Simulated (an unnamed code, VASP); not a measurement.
One calculation of SnO, two programs

```
CELL_PARAMETERS angstrom
3.35500 0.00000 0.00000
0.00000 5.67410 0.00000
0.00000 0.00000 4.22197
ATOMIC_POSITIONS crystal
Sn 0.00000 0.23191 0.51314
Sn 0.50000 0.76809 0.01314
O 0.00000 0.89125 0.73686
O 0.50000 0.10875 0.23686
```

Alike in both runs: task single point; functional PBEsol; k mesh 6 × 4 × 4; no spin polarisation.

|  | VASP | unnamed code |
| --- | --- | --- |
| version | VASP 6.6.1 | unnamed code |
| potentials or method | VASP PAW PBE potentials, release 64 (Sn_d, O_h), cutoff 1340 eV | plane waves, PAW |
| occupations | gaussian, width 0.01 eV | fixed |
| valence electrons in the cell | 40 | 40 |

|  | VASP | unnamed code | unnamed code less VASP |
| --- | --- | --- | --- |
| pressure (GPa) | -2.9 | -3.1 | -0.17 |
| traceless stress, the component that is largest in VASP (GPa) | -0.65 | -0.68 | -0.024 |
| rms of the force components (eV/Å) | 0.160 | 0.188 | +0.0282 |

VASP's potentials were made for PBE, not for PBEsol. Atom by atom the forces differ by 0.030 eV/Å (rms over components).
